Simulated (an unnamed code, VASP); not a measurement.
Two plane-wave programs on Co

```
CELL_PARAMETERS angstrom
-1.41457 1.39291 1.39216
1.44298 -1.37513 1.40278
1.41127 1.37182 -1.37438
ATOMIC_POSITIONS crystal
Co 0.00000 0.00000 0.00000
```

Alike in both runs: task single point; functional PBE; k mesh 11 × 11 × 11; occupations fermi-dirac, width 0.05 eV; collinear spin; fixed moment 0.5 μB.

|  | VASP | unnamed code |
| --- | --- | --- |
| version | VASP 6.6.1 | unnamed code |
| potentials or method | VASP PAW PBE potentials, release 64 (Co_sv) | unnamed-code PAW |
| plane-wave cutoff (eV) | 690 | 420 |
| valence electrons in the cell | 17 | 17 |

The unnamed code gave:

```
pressure (GPa)                                                : -8.7
traceless stress, the component that is largest in VASP (GPa) : -3.35
net moment per atom (μB)                                      : 0.50
size of the moment on the site where the two differ most (μB) : 0.54
```

Problem. Estimate VASP's values.

Solution. Pressure (GPa): -10.4; traceless stress, the component that is largest in VASP (GPa): -3.35; net moment per atom (μB): 0.50; size of the moment on the site where the two differ most (μB): 0.54.

Site moments also hang on the region over which each program counts them.

Time and hardware:

- unnamed code: 8.3 s of wall time on 2 threads of an Arm Neoverse V2, started by `dft run input.yaml --threads 2 --pin off --max-ram 5632MiB --backend cpu --events-out ev --progress --plain --runs-dir out`.

Each time is that of a single run on a shared host, so it is rough. A time includes anything else that the run computed. The unnamed code was a development build. These times show the scale of the cost.
